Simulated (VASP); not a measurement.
**ZrH4: single point with PBE**

ZrH4:

```
Zr H
1.0
     3.02174    0.00000    0.00155
     0.00000    5.76599    0.00000
    -0.13287    0.00000    5.42853
Zr H
2 8
Direct
  0.50000 0.00000 0.50000
  0.00000 0.50000 0.50000
  0.50871 0.68623 0.69920
  0.01176 0.07534 0.76879
  0.98824 0.92466 0.23121
  0.49129 0.31377 0.30080
  0.01176 0.92466 0.76879
  0.50871 0.31377 0.69920
  0.98824 0.07534 0.23121
  0.49129 0.68623 0.30080
```

```
Program                : VASP 6.6.1
Task                   : single point
Functional             : PBE
Potentials or basis    : VASP PAW PBE potentials, release 64 (Zr_sv, H)
Cutoff                 : 520 eV
k mesh                 : 12 × 8 × 8
Occupations            : gaussian, width 0.1 eV
Spin                   : no spin polarisation
Dipole correction      : no
Further INCAR settings : ALGO = Normal; EDIFF = 1e-06; NBANDS = 27
```

```yaml
Pressure: -0.1 GPa
Largest_force: 0.006 eV/Å
Band_gap_on_the_k_mesh: zero (bands 16 and 17 overlap by 1.09 eV)
```

Forces in eV/Å, atoms in the order of the input:
```
Zr   0.000  0.000  0.000
Zr   0.000  0.000  0.000
H    0.000  0.000  0.003
H    0.000  0.005  0.004
H    0.000 -0.005 -0.004
H    0.000  0.000 -0.003
H    0.000 -0.005  0.004
H    0.000  0.000  0.003
H    0.000  0.005 -0.004
H    0.000  0.000 -0.003
```

Stress tensor (GPa, compression positive):
```
-0.04  0.00  0.01
 0.00 -0.03  0.00
 0.01  0.00 -0.15
```

Levels at points of the mesh, in eV from the Fermi level:
```tsv
k point	band 13	band 14	band 15	band 16	band 17	band 18	band 19	band 20
(0.00, 0.00, 0.00)	-4.57	-3.06	-2.48	-0.93	-0.39	1.17	1.93	2.17
(0.50, 0.00, 0.00)	-5.17	-2.94	-2.62	-0.04	-0.03	0.58	0.94	3.67
(0.00, 0.50, 0.00)	-4.65	-2.88	-1.92	-1.81	-0.47	2.04	2.12	2.39
(0.50, 0.50, 0.00)	-4.58	-3.72	-1.45	-0.33	0.70	1.14	1.26	2.49
(0.00, 0.00, 0.50)	-4.21	-3.67	-1.88	-0.67	0.21	1.18	1.87	2.09
(0.50, 0.00, 0.50)	-5.20	-3.15	-2.50	-0.37	0.67	0.75	1.57	2.48
(0.00, 0.50, 0.50)	-4.54	-3.10	-1.50	-1.33	0.18	1.35	2.06	2.39
(0.50, 0.50, 0.50)	-4.32	-3.60	-1.95	0.46	1.06	1.19	1.19	1.39
```

Wall time 6.4 min on 1 thread of Intel(R) Xeon(R) Platinum 8488C (Sapphire Rapids), on a shared host, peak memory 0.58 GiB.
